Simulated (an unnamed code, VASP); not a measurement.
## Ir in VASP and in the unnamed code

```
CELL_PARAMETERS angstrom
2.62729 0.00000 0.00000
0.00000 2.62729 0.00000
0.00000 0.00000 4.28762
ATOMIC_POSITIONS crystal
Ir 0.00000 0.00000 0.00000
```

Alike in both runs: task relaxation of cell and atoms; functional PBE; k mesh 6 × 6 × 4; occupations gaussian, width 0.1 eV; no spin polarisation.

|  | VASP | unnamed code |
| --- | --- | --- |
| version | VASP 6.6.1 | unnamed code |
| potentials or method | VASP PAW PBE potentials, release 64 (Ir), cutoff 600 eV | scalar-relativistic, plane waves, PAW |
| valence electrons in the cell | 9 | 17 |

|  | VASP | unnamed code | unnamed code less VASP |
| --- | --- | --- | --- |
| gap on the k mesh at the Fermi level, each at its own relaxed structure (eV) | none | none | - |
| relaxed volume (Å³/atom) | 17.00 | 16.98 | -0.014 |
| relaxed cell length with the largest relative difference (Å) | 2.568 | 2.567 | -0.0011 |

A gap of «none» marks a metal or a gap that the smearing closes. VASP's potentials hold 9 valence electrons a cell and the unnamed code's 17, so a difference there can come from the potentials and not from the codes.

The k mesh is coarse, so the values compare programs but aren't converged. Neither program's run includes spin-orbit coupling. Noted on VASP's run: the volume moved by over 15 %.

Run times:

- unnamed code: 8.4 s of wall time on 1 thread of an Intel Xeon at 2.7 GHz, started by `dft run input.yaml --threads 1 --pin off --max-ram 2560MiB --backend cpu --events-out ev --progress --plain --runs-dir out`.

Each run was timed once on a host shared with other jobs, which can slow it. The unnamed code's time covers its whole relaxation, of 13 steps. The unnamed code was a development build. These times show the scale of the cost.
